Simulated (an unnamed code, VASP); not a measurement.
**MgS in VASP and in the unnamed code**

INCAR

```
ALGO = Normal
EDIFF = 1E-7
EDIFFG = -0.01
ENCUT = 840
GGA = PE
GGA_COMPAT = F
IBRION = 2
ISIF = 3
ISMEAR = 0
LASPH = T
LCHARG = F
LREAL = F
LWAVE = F
NELM = 120
NELMIN = 4
NSW = 100
PREC = Accurate
SIGMA = 0.02
```

File KPOINTS:

```
k-points
0
Gamma
  6 6 6
```

The input POSCAR:

```
MgS
1.0
    6.5286410550      0.0000000000      0.0000000000
   -3.2643205275      5.6539690059      0.0000000000
    0.0000000000      0.0000000000      4.4559373458
Mg S
1 1
Direct
    0.0000000000      0.0000000000      0.0000000000
    0.0000000000      0.0000000000      0.5000000000
```

Input for the unnamed code:

```yaml
crystal:
  lattice:
    - [6.528641055, 0.0, 0.0]
    - [-3.2643205275, 5.6539690059, 0.0]
    - [0.0, 0.0, 4.4559373458]
  atoms:
    - { symbol: Mg, position: [0.0, 0.0, 0.0] }
    - { symbol: S, position: [0.0, 0.0, 0.5] }
basis:
  ecutwfc: 420
kpoints:
  mp_grid: { grid: [6, 6, 6] }
hamiltonian:
  xc: pbe
scf:
  occupations: { method: gaussian, width: 0.02 }
output:
  forces: true
  stress: true
  eigenvalues: true
  write_density: true
  write_potential: true
  elf: true
  volumetric_format: npy
relax:
  adjacent_minimum: "off"
  f_tol: 0.01
  max_steps: 80
  cell: { stress_tol: 0.05 }
```

Alike in both runs: task relaxation of cell and atoms; functional PBE; k mesh 6 × 6 × 6; occupations gaussian, width 0.02 eV; no spin polarisation.

```csv
,VASP,unnamed code
version,VASP 6.6.1,unnamed code
potentials or method,"VASP PAW PBE potentials, release 64 (Mg_sv, S)","scalar-relativistic, plane waves, PAW"
plane-wave cutoff (eV),840,420
valence electrons in the cell,16,16
```

```csv
,VASP,unnamed code,unnamed code less VASP
"gap on the k mesh at the Fermi level, each at its own relaxed structure (eV)",2.42,2.44,+0.021
relaxed volume (Å³/atom),80.08,82.24,+2.165
relaxed length of the cell vector where the two differ most in proportion (Å),6.442,6.529,+0.0869
```

The unnamed code's warnings: xc potential rough in thin density.

Time and hardware:

|  | VASP | unnamed code |
| --- | --- | --- |
| wall time | not given | 4.5 s |
| run on | 1 core | 1 thread |
| processor | Intel Xeon Platinum 8259CL (Skylake/Cascade Lake) | Intel Xeon 6975P-C (Granite Rapids) |
| launch command | `mpirun -np 1 vasp_std > vasp.out` | `dft run input.yaml --threads 1 --pin off --max-ram 2560MiB --backend cpu --events-out ev --progress --plain --runs-dir out` |

Each run was timed once on a shared host, so it is rough. The unnamed code's time covers its whole relaxation, of 2 steps. The unnamed code was a development build.
